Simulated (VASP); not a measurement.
Crystal: C.

```xyz
2
Lattice="0.0000 1.7834 1.7477 1.7834 0.0000 1.7477 1.7834 1.7834 0.0000" Properties=species:S:1:pos:R:3 pbc="T T T"
C     1.7834    1.7834    1.7477
C     2.6751    2.6751    2.6216
```

This cell differs from its parent crystal: zz strain of -2 %.

Base run:

| Quantity | Value |
| --- | --- |
| Program | VASP 6.6.1 |
| Functional | LDA |
| Potentials or basis | VASP PAW LDA potentials, release 64 (C) |
| Cutoff | 520 eV |
| k mesh | 16 × 16 × 16 |
| Occupations | fermi-dirac, width 0.03 eV |
| Spin | no spin polarisation |

Its results: band gap on the k mesh 3.62 eV (least direct gap 5.24 eV); pressure -2.8 GPa.

Question: The run is repeated on the same cell with these changes: cutoff from 520 eV to 600 eV; further incar settings from ALGO = Normal; EDIFF = 1e-08; NBANDS = 11 to ALGO = Normal; EDIFF = 1e-06; NBANDS = 11. What comes out?

Answer: Band gap on the k mesh 3.62 eV (least direct gap 5.24 eV); pressure -3.5 GPa.

Caveats: the stress differs along the axes, from -9 to 10 GPa (at least some runs); the stress differs along the axes, from -10 to 9 GPa (at least some runs).

A k mesh can miss the band edges.

Of two timed runs behind this (inputs of 2 atoms), the shorter took 26 s of wall time and the longer 46 s, on one MPI rank of Intel Xeon (Emerald Rapids) or Intel Xeon 8481C. Among them: LDA single point, 46 s. Launch command: `mpirun -np 1 vasp_std > vasp.out`. The hosts were shared with other jobs, which can slow a run.
